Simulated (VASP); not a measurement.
HfS2, 3 atoms in the cell. The cell holds a slab with vacuum, 3 atoms: a = 3.401 Å, b = 3.401 Å, c = 31.825 Å, α = 90.00°, β = 90.00°, γ = 120.00°. 

* Program: VASP 6.6.1
* Task: single point
* Functional: PBE
* Dispersion: D3(BJ)
* Potentials or basis: VASP PAW PBE potentials, release 64 (S, Hf_pv)
* Cutoff: 400 eV
* k mesh: 9 × 9 × 1
* Occupations: gaussian, width 0.02 eV
* Spin: no spin polarisation
* Dipole correction: yes
* Further INCAR settings: ALGO = Normal; EDIFF = 1e-06; NBANDS = 18; NELMDL = -8

Potentials or basis: VASP PAW PBE potentials, release 64 (S, Hf_pv).

Launch:

```console
$ cat potpaw_PBE.64/S/POTCAR potpaw_PBE.64/Hf_pv/POTCAR > POTCAR
$ mpirun -np 1 vasp_std > vasp.out
```

Hardware: 1 thread of Intel Xeon 8481C (shared host).

Task: Estimate the wall time of this run.

Result: It took 110 s on 1 thread of Intel Xeon 8481C, on a shared host, peak memory 0.36 GiB. Counts: scf iterations 25, k points 12.
